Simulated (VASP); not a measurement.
# GaP in VASP: further runs

Aim: see how the results for GaP move with the level of theory and the settings. Levels: PBE, r2SCAN. Tasks: single point.

Program: VASP 6.6.1. These are calculated values, not measurements. Logs are shortened: lines on timing, memory, paths and dates and some standing lists are left out, and cuts for length are marked.

## (1) The cell of the first run

Symmetry: I-4m2, No. 119, tetragonal system. The conventional cell has a = 3.725 Å, b = 3.725 Å, c = 5.451 Å, α = 90.00°, β = 90.00°, γ = 90.00°. Within 3.1 Å of Ga (site symmetry -4m2) lie 4 P at 2.31 Å. Within 3.1 Å of P (site symmetry -4m2) lie 4 Ga at 2.31 Å.

## (2) Single point, PBE (biaxial xy strain -3.4%)

Input file INCAR:

```
PREC     = Accurate       # precision mode
ENCUT    = 520            # plane-wave cutoff, eV
EDIFF    = 1E-6           # SCF threshold, eV
ISMEAR   = -1             # smearing method
SIGMA    = 0.02           # smearing width, eV
LREAL    = False          # projectors in reciprocal space
LASPH    = True           # aspherical terms in the spheres
NELM     = 100            # most SCF steps
ALGO     = Normal         # electronic algorithm
ISIF     = 2              # what is computed and relaxed
LWAVE    = False          # write WAVECAR
LCHARG   = False          # write CHGCAR
GGA      = PE             # functional
NBANDS   = 16             # bands
```

Input file KPOINTS:

```
Automatic mesh
0
Gamma
  8 8 8
```

Input file POSCAR:

```
GaP
1.0
    0.0000000000      2.6341089668      2.7254102088
    2.6341089668      0.0000000000      2.7254102088
    2.6341089668      2.6341089668      0.0000000000
Ga P
1 1
Direct
    0.0000000000      0.0000000000      0.0000000000
    0.2500000000      0.2500000000      0.2500000000
```

Potentials or basis: VASP PAW PBE potentials, release 64 (Ga_d, P).

On the command line:

```sh
$ cat potpaw_PBE.64/Ga_d/POTCAR potpaw_PBE.64/P/POTCAR > POTCAR
$ mpirun -np 1 vasp_std > vasp.out
```

OUTCAR:

```text
PREC = Accurate
   ENCUT = 520
   EDIFF = 1E-6
   ISMEAR = -1
   LREAL = False
   LASPH = True
   NELM = 100
   ISIF = 2
   GGA = PE

 ion  position               nearest neighbor table
   1  0.000  0.000  0.000-   2 2.31   2 2.31   2 2.31   2 2.31
   2  0.250  0.250  0.250-   1 2.31   1 2.31   1 2.31   1 2.31

  LATTYP: Found a body centered tetragonal cell.
 ALAT       =     3.7251926256
 C/A-ratio  =     1.4632318286

  Lattice vectors:

 A1 = (  -2.6341089668,   0.0000000000,   2.7254102088)
 A2 = (   2.6341089668,   0.0000000000,   2.7254102088)
 A3 = (   0.0000000000,   2.6341089668,  -2.7254102088)

Analysis of symmetry for initial positions (statically):
=====================================================================
 Subroutine PRICEL returns:
 Original cell was already a primitive cell.

 Routine SETGRP: Setting up the symmetry group for a
 body centered tetragonal supercell.

 Subroutine GETGRP returns: Found  8 space group operations
 (whereof  8 operations were pure point group operations)
 out of a pool of 16 trial point group operations.

The static configuration has the point symmetry D_2d.

Analysis of symmetry for dynamics (positions and initial velocities):
=====================================================================
 Subroutine PRICEL returns:
 Original cell was already a primitive cell.

 Routine SETGRP: Setting up the symmetry group for a
 body centered tetragonal supercell.

 Subroutine GETGRP returns: Found  8 space group operations
 (whereof  8 operations were pure point group operations)
 out of a pool of 16 trial point group operations.

The dynamic configuration has the point symmetry D_2d.

 Subroutine INISYM returns: Found  8 space group operations
 (whereof  8 operations are pure point group operations),
 and found     1 'primitive' translations

----------------------------------------------------------------------------------------

                                     Primitive cell

  volume of cell :      37.8207

  direct lattice vectors                    reciprocal lattice vectors
     0.000000000  2.634108967  2.725410209    -0.189817508  0.189817508  0.183458622
     2.634108967  0.000000000  2.725410209     0.189817508 -0.189817508  0.183458622
     2.634108967  2.634108967  0.000000000     0.189817508  0.189817508 -0.183458622

  length of vectors
     3.790302212  3.790302212  3.725192626     0.325143720  0.325143720  0.325143720

  position of ions in fractional coordinates (direct lattice)
     0.000000000  0.000000000  0.000000000
     0.250000000  0.250000000  0.250000000

  ion indices of the primitive-cell ions
   primitive index   ion index
                 1           1
                 2           2

----------------------------------------------------------------------------------------

 KPOINTS: Automatic mesh

Automatic generation of k-mesh.
 Grid dimensions read from file:
 generate k-points for:    8    8    8

 Generating k-lattice:

  Cartesian coordinates                     Fractional coordinates (reciprocal lattice)
    -0.023727189  0.023727189  0.022932328     0.125000000  0.000000000  0.000000000
     0.023727189 -0.023727189  0.022932328     0.000000000  0.125000000  0.000000000
     0.023727189  0.023727189 -0.022932328     0.000000000  0.000000000  0.125000000

  Length of vectors
     0.040642965  0.040642965  0.040642965

  Shift w.r.t. Gamma in fractional coordinates (k-lattice)
     0.000000000  0.000000000  0.000000000

 Subroutine IBZKPT returns following result:
 ===========================================

 Found     59 irreducible k-points:

 Following reciprocal coordinates:
            Coordinates               Weight
  0.000000  0.000000  0.000000      1.000000
  0.125000  0.000000  0.000000      8.000000
  0.250000  0.000000  0.000000      8.000000
  0.375000 -0.000000  0.000000      8.000000
  0.500000  0.000000  0.000000      4.000000
  0.125000  0.125000  0.000000      2.000000
[... 16 lines left out ...]
  0.250000 -0.000000  0.125000     16.000000
  0.375000 -0.000000  0.125000     16.000000
 [... further k-points ...]
   k-points           NKPTS =     59   k-points in BZ     NKDIM =     59   number of bands    NBANDS=     16
   number of dos      NEDOS =    301   number of ions     NIONS =      2
   total plane-waves  NPLWV =  21952
   dimension x,y,z NGX =    28 NGY =   28 NGZ =   28
   dimension x,y,z NGXF=    56 NGYF=   56 NGZF=   56
   ions per type =               1   1
   NGX,Y,Z   is equivalent  to a cutoff of  12.28, 12.28, 12.50 a.u.
   NGXF,Y,Z  is equivalent  to a cutoff of  24.56, 24.56, 24.99 a.u.
 SYSTEM =  unknown system
   PREC   = accura    normal or accurate (medium, high low for compatibility)
   ISTART =      0    job   : 0-new  1-cont  2-samecut
   ICHARG =      2    charge: 1-file 2-atom 10-const
   ISPIN  =      1    spin polarized calculation?
   LNONCOLLINEAR =      F non collinear calculations
   LSORBIT =      F    spin-orbit coupling
   LASPH  =      T    aspherical Exc in radial PAW
   ENCUT  =  520.0 eV  38.22 Ry    6.18 a.u.   7.05  7.05  6.93*2*pi/ulx,y,z
   NELM   =    100;   NELMIN=  2; NELMDL= -5     # of ELM steps
   EDIFF  = 0.1E-05   stopping-criterion for ELM
   LREAL  =      F    real-space projection
   EDIFFG = 0.1E-04   stopping-criterion for IOM
   NSW    =      0    number of steps for IOM
   IBRION =     -1    ionic relax: 0-MD 1-quasi-New 2-CG
   NFREE  =      0    steps in history (QN), initial steepest desc. (CG)
   ISIF   =      2    stress and relaxation
   ISYM   =      2    0-nonsym 1-usesym 2-fastsym
   POTIM  = 0.5000    time-step for ionic-motion
   TEBEG  =    0.0;   TEEND  =   0.0 temperature during run
   PSTRESS=    0.0 pullay stress
   NELECT =      18.0000    total number of electrons
   NUPDOWN=      -1.0000    fix difference up-down
   EMIN   =  10.00;   EMAX   =-10.00  energy-range for DOS
   EFERMI =   0.00;   METHOD = LEGACY
   ISMEAR =    -1;   SIGMA  =   0.02  broadening in eV -4-tet -1-fermi 0-gaus
   EFERMI_NEDOS =   21; number of points for ismear=-14 and -15
   IALGO  =     38    algorithm
   IMIX   =      4    mixing-type and parameters
     AMIX     =   0.40;   BMIX     =  1.00
     AMIX_MAG =   1.60;   BMIX_MAG =  1.00
  volume/ion in A,a.u.               =      18.91       127.61
  Fermi-wavevector in a.u.,A,eV,Ry     =   1.278172  2.415394 22.228151  1.633723
  Thomas-Fermi vector in A             =   2.410730
   LORBIT       =      0    0 simple, 1 ext, 2 COOP (PROOUT), +10 PAW based schemes
   GGA     = PE    functional components
[... 5 lines left out ...]
 non-spin polarized calculation
  energy-cutoff  :      520.00
  volume of cell :       37.82
 maximum number of plane-waves:      1038
   NGX = 15   NGY = 15   NGZ = 13

 number of electron      17.9999990 magnetization

 Free energy of the ion-electron system (eV)
  ---------------------------------------------------
  ext. energy  EPLUGINS =         0.00000000
  ---------------------------------------------------
  free energy    TOTEN  =        -9.01405215 eV

  energy without entropy =       -9.01405215  energy(sigma->0) =       -9.01405215

 E-fermi :   5.8700     XC(G=0): -10.1476

 val. band max:        5.4440261950   @ k =   0.0000   0.0000   0.0000
 cond. band min:       6.7944354482   @ k =   0.5000   0.0000   0.5000
 fundamental gap:      1.3504092532
 Fermi energy:         5.8700090543

 k-point     1 :       0.0000    0.0000    0.0000
  band No.  band energies     occupation
      1      -9.3189      2.00000
      2      -9.3079      2.00000
      3      -9.3079      2.00000
      4      -9.1914      2.00000
      5      -9.1886      2.00000
      6      -7.6492      2.00000
[... 8 lines left out ...]
     15      14.9300      0.00000
     16      15.5792      0.00000

 k-point     2 :       0.1250    0.0000    0.0000
  band No.  band energies     occupation
      1      -9.3319      2.00000
      2      -9.3085      2.00000
      3      -9.3022      2.00000
      4      -9.1919      2.00000
      5      -9.1881      2.00000
      6      -7.4268      2.00000
[... 8 lines left out ...]
     15      14.8400      0.00000
     16      15.4220      0.00000

 k-point     3 :       0.2500    0.0000    0.0000
  band No.  band energies     occupation
      1      -9.3716      2.00000
      2      -9.2968      2.00000
      3      -9.2899      2.00000
      4      -9.1915      2.00000
      5      -9.1851      2.00000
      6      -6.7985      2.00000
[... 8 lines left out ...]
     15      14.5014      0.00000
     16      15.5429      0.00000

 k-point     4 :       0.3750   -0.0000    0.0000
  band No.  band energies     occupation
      1      -9.4059      2.00000
      2      -9.2875      2.00000
      3      -9.2806      2.00000
      4      -9.1882      2.00000
      5      -9.1788      2.00000
      6      -5.9115      2.00000
[... 8 lines left out ...]
     15      15.6355      0.00000
     16      15.9333      0.00000

 k-point     5 :       0.5000    0.0000    0.0000
  band No.  band energies     occupation
      1      -9.4191      2.00000
      2      -9.2847      2.00000
      3      -9.2777      2.00000
      4      -9.1857      2.00000
      5      -9.1751      2.00000
      6      -5.3486      2.00000
[... 8 lines left out ...]
     15      17.1274      0.00000
     16      17.4140      0.00000

 k-point     6 :       0.1250    0.1250    0.0000
  band No.  band energies     occupation
      1      -9.3480      2.00000
      2      -9.2969      2.00000
      3      -9.2969      2.00000
      4      -9.1926      2.00000
      5      -9.1879      2.00000
      6      -7.3661      2.00000
[... 8 lines left out ...]
     15      15.7157      0.00000
     16      15.8148      0.00000
[... 267 lines left out ...]
 k-point    21 :       0.5000    0.5000    0.0000
  band No.  band energies     occupation
      1      -9.4578      2.00000
      2      -9.2303      2.00000
      3      -9.2294      2.00000
      4      -9.2294      2.00000
      5      -9.1674      2.00000
      6      -4.4746      2.00000
[... 8 lines left out ...]
     15      18.0285      0.00000
     16      18.6772      0.00000

 k-point    22 :       0.1250    0.0000    0.1250
  band No.  band energies     occupation
      1      -9.3393      2.00000
      2      -9.3066      2.00000
      3      -9.2973      2.00000
      4      -9.1969      2.00000
      5      -9.1847      2.00000
      6      -7.3475      2.00000
[... 8 lines left out ...]
     15      15.2861      0.00000
     16      15.8850      0.00000

 k-point    23 :       0.2500   -0.0000    0.1250
  band No.  band energies     occupation
      1      -9.3719      2.00000
      2      -9.2932      2.00000
      3      -9.2860      2.00000
      4      -9.2015      2.00000
      5      -9.1804      2.00000
      6      -6.8496      2.00000
[... 8 lines left out ...]
     15      15.3706      0.00000
     16      16.8606      0.00000

 k-point    24 :       0.3750   -0.0000    0.1250
  band No.  band energies     occupation
      1      -9.4032      2.00000
      2      -9.2826      2.00000
      3      -9.2764      2.00000
      4      -9.2001      2.00000
      5      -9.1758      2.00000
      6      -6.0290      2.00000
[... 8 lines left out ...]
     15      16.2956      0.00000
     16      16.7148      0.00000

 [... further k-points ...]
[... 5 lines left out ...]
  --------------------------------------------------------------------------------------
  -------------------------------------------------------------------------------------
  Total        2.3959460      2.3959460      1.7641841      0.0000000      0.0000000      0.0000000
  in kB      101.4981800    101.4981800     74.7351901      0.0000000      0.0000000      0.0000000
  external PRESSURE =      92.5771833 kB  Pullay stress =       0.0000000 kB

 VOLUME and BASIS-vectors are now :
 -----------------------------------------------------------------------------
  energy-cutoff  :      520.00
  volume of cell :       37.82
      direct lattice vectors                 reciprocal lattice vectors
     0.000000000  2.634108967  2.725410209    -0.189817508  0.189817508  0.183458622
     2.634108967  0.000000000  2.725410209     0.189817508 -0.189817508  0.183458622
     2.634108967  2.634108967  0.000000000     0.189817508  0.189817508 -0.183458622

 POSITION                                       TOTAL-FORCE (eV/Angst)
 -----------------------------------------------------------------------------------
      0.00000      0.00000      0.00000         0.000000      0.000000     -0.000000
      1.31705      1.31705      1.36271        -0.000000     -0.000000      0.000000
 -----------------------------------------------------------------------------------
    total drift:                                0.000001      0.000001      0.000002

  FREE ENERGIE OF THE ION-ELECTRON SYSTEM (eV)
  ---------------------------------------------------
  free  energy   TOTEN  =        -9.0140521480 eV

  energy  without entropy=       -9.0140521480  energy(sigma->0) =       -9.01405215
```

Wall time 16 s (1 thread of Intel Xeon Platinum 8559C (Emerald Rapids), shared host); peak memory 0.17 GiB.

Results:

* Free energy: -9.0141 eV
* Pressure: 9.3 GPa
* Band gap on the k mesh: 1.35 eV, indirect (least direct gap 2.32 eV)

Caveat: the cell differs from its parent crystal (biaxial xy strain -3.4%).

## (3) Single point, r2SCAN (biaxial xy strain -3.4%)

POSCAR is that of step 2.

Input file INCAR.step1:

```
SYSTEM = GaP
ALGO = Normal ; EDIFF = 1E-4
ENCUT = 520 ; GGA = PE
ISMEAR = 0 ; LASPH = .TRUE.
LCHARG = .FALSE. ; LREAL = .FALSE.
LWAVE = .TRUE. ; NBANDS = 16
NELM = 60 ; PREC = Accurate
SIGMA = 0.01
```

Input file INCAR.step2:

```
SYSTEM = GaP
ALGO = Normal ; EDIFF = 1E-7
ENCUT = 520 ; ISIF = 2
ISMEAR = 0 ; ISTART = 1
LASPH = .TRUE. ; LCHARG = .FALSE.
LMIXTAU = .TRUE. ; LREAL = .FALSE.
LWAVE = .FALSE. ; METAGGA = R2SCAN
NBANDS = 16 ; NELM = 60
PREC = Accurate ; SIGMA = 0.01
```

Input file KPOINTS:

```
k-points
0
G
  8 8 8
  0 0 0
```

Potentials or basis: VASP PAW PBE potentials, release 64 (Ga_d, P).

On the command line:

```sh
$ cat potpaw_PBE.64/Ga_d/POTCAR potpaw_PBE.64/P/POTCAR > POTCAR
$ cp INCAR.step1 INCAR
$ mpirun -np 1 vasp_std > vasp.out
$ cp INCAR.step2 INCAR
$ mpirun -np 1 vasp_std > vasp.out
```

It took 79 s on 1 thread of Intel Xeon Platinum 8559C (Emerald Rapids), shared host; peak memory 0.18 GiB.

The run converged. Its results:

- Free energy: -21.4010 eV
- Pressure: 6.9 GPa
- Band gap on the k mesh: 1.60 eV, indirect (least direct gap 2.87 eV)

Stress tensor (GPa, compression positive):
```
7.88 0.00 0.00
0.00 7.88 0.00
0.00 0.00 4.90
```

Levels at points of the mesh, in eV from the valence-band top:
```
           k point  band 5  band 6  band 7  band 8  band 9  band 10  band 11  band 12  band 13  band 14
(0.00, 0.00, 0.00)  -15.06  -13.65   -0.23    0.00    0.00     2.87     4.07     4.07     4.15     9.68
(0.50, 0.00, 0.00)  -15.05  -11.24   -7.34   -1.51   -1.19     2.15     4.85     5.10     8.91    12.07
(0.50, 0.50, 0.00)  -15.04  -10.33   -7.55   -2.95   -2.95     1.88     2.19    11.83    11.83    12.39
(0.50, 0.00, 0.50)  -15.03  -10.15   -7.29   -3.23   -3.20     1.60     1.84    11.62    11.76    12.70
```

Caveat: the cell differs from its parent crystal (biaxial xy strain -3.4%); the PAW data sets were made with another functional, which shifts forces and pressure a little. A k mesh can miss the band edges.

## (4) Single point, PBE (shear xy strain +5.0%)

Input file INCAR:

```
  PREC = Accurate
  ENCUT = 520
  EDIFF = 1E-6
  ISMEAR = -1
  SIGMA = 0.02
  LREAL = False
  LASPH = True
  NELM = 60
  ALGO = Normal
  ISIF = 2
  LWAVE = False
  LCHARG = True
  GGA = PE
  LELF = True
  LVHAR = True
  NBANDS = 16
```

Input file KPOINTS:

```
Automatic mesh
0
Gamma
  8 8 8
```

Input file POSCAR:

```
GaP
1.0
    0.0682715257      2.7254102088      2.7254102088
    2.7254102088      0.0682715257      2.7254102088
    2.7936817345      2.7936817345      0.0000000000
Ga P
1 1
Direct
    0.0033231162      0.0033231162     -0.0033231162
    0.2466768838      0.2466768838      0.2533231162
```

On the command line:

```sh
$ cat potpaw_PBE.64/Ga_d/POTCAR potpaw_PBE.64/P/POTCAR > POTCAR
$ mpirun -np 1 vasp_std > vasp.out
```

Wall time 27 s (1 thread of Intel Xeon 6975P-C (Granite Rapids), shared host); peak memory 0.2 GiB.

It converged, with:

```yaml
Free_energy: -9.0945 eV
Pressure: 2.5 GPa
Largest_force: 0.026 eV/Å
Band_gap_on_the_k_mesh: 1.13 eV, indirect (least direct gap 1.53 eV)
```

Forces on the atoms (eV/Å):
```
Ga   0.000  0.000  0.026
P    0.000  0.000 -0.026
```

Stress tensor (GPa, compression positive):
```
 2.58 -3.45  0.00
-3.45  2.58  0.00
 0.00  0.00  2.43
```

Levels at points of the mesh, in eV from the valence-band top:
```csv
k point,band 7,band 8,band 9,band 10,band 11,band 12
"(0.00, 0.00, 0.00)",-0.38,-0.22,0.00,1.53,3.41,3.80
"(0.50, 0.00, 0.00)",-6.78,-1.50,-1.37,1.22,4.32,4.49
"(0.50, 0.50, 0.00)",-6.96,-3.17,-2.57,1.13,1.96,10.30
"(0.00, 0.00, 0.50)",-6.88,-1.27,-1.10,1.72,4.56,4.75
"(0.50, 0.00, 0.50)",-6.95,-2.88,-2.88,1.45,1.62,10.09
```

Caveat: the cell differs from its parent crystal (shear xy strain +5.0%).

(Part 1 of 2 ends here.)
